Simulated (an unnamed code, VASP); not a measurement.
**One calculation of BiTe, two programs**

Contents of INCAR:

```
SYSTEM = BiTe
PREC = Accurate
ENCUT = 520
EDIFF = 1E-7
ISMEAR = 0
SIGMA = 0.05
LREAL = .FALSE.
LASPH = .TRUE.
NELM = 80
ALGO = Normal
ISIF = 2
LWAVE = .FALSE.
LCHARG = .FALSE.
GGA = PS
NBANDS = 29
```

The input KPOINTS:

```
Automatic mesh
0
G
  8 8 6
  0 0 0
```

The input POSCAR:

```
BiTe
1.0
    4.1949357470      0.0000000000      0.0000000000
   -2.0974678735      3.6329209241      0.0000000000
    0.0000000000      0.0000000000      8.7122958338
Bi Te
2 2
Direct
    0.3333333333      0.6666666667      0.2500000000
    0.6666666667      0.3333333333      0.7500000000
    0.0000000000      0.0000000000      0.0000000000
    0.0000000000      0.0000000000      0.5000000000
```

Input for the unnamed code:

```yaml
crystal:
  lattice:
    - [4.194935747, 0.0, 0.0]
    - [-2.0974678735, 3.6329209241, 0.0]
    - [0.0, 0.0, 8.7122958338]
  atoms:
    - { symbol: Bi, position: [0.3333333333, 0.6666666667, 0.25] }
    - { symbol: Bi, position: [0.6666666667, 0.3333333333, 0.75] }
    - { symbol: Te, position: [0.0, 0.0, 0.0] }
    - { symbol: Te, position: [0.0, 0.0, 0.5] }
basis:
  ecutwfc: 420
  ecutrho_ratio: 4
kpoints:
  mp_grid: { grid: [8, 8, 6] }
hamiltonian:
  xc: pbesol
scf:
  occupations: { method: gaussian, width: 0.05 }
output:
  forces: true
  stress: true
  eigenvalues: true
  populations: true
```

Alike in both runs: task single point; functional PBEsol; k mesh 8 × 8 × 6; occupations gaussian, width 0.05 eV; no spin polarisation.

|  | VASP | unnamed code |
| --- | --- | --- |
| version | VASP 6.6.1 | unnamed code |
| potentials or method | VASP PAW PBE potentials, release 64 (Bi_d, Te) | scalar-relativistic, plane waves, PAW |
| plane-wave cutoff (eV) | 520 | 420 |
| valence electrons in the cell | 42 | 62 |

```tsv
	VASP	unnamed code	unnamed code less VASP
gap on the k mesh at the Fermi level (eV)	none	none	-
pressure (GPa)	-2.5	-2.5	0.00
traceless stress, the component that is largest in VASP (GPa)	-0.23	-0.23	-0.003
```

VASP's potentials were made for PBE, not for PBEsol. A gap of «none» marks a metal or a gap that the smearing closes. The functional is the same, so the differences come from potentials, cutoffs and numerics. VASP's potentials hold 42 valence electrons a cell and the unnamed code's 62, so a difference there can come from the potentials and not from the codes.

Spin-orbit coupling is off throughout.

How long it took:

|  | unnamed code | VASP |
| --- | --- | --- |
| wall time | 5.7 s | not given |
| run on | 2 threads | 1 core |
| processor | Arm Neoverse V2 | Intel Xeon Platinum 8559C (Emerald Rapids) |
| launch command | `dft run input.yaml --threads 2 --pin off --max-ram 2662MiB --backend cpu --events-out ev --progress --plain --runs-dir out` | `mpirun -np 1 vasp_std > vasp.out` |

Each time is that of a single run on a shared host, so it is rough. A run may also have computed things that aren't shown. The unnamed code was a development build.
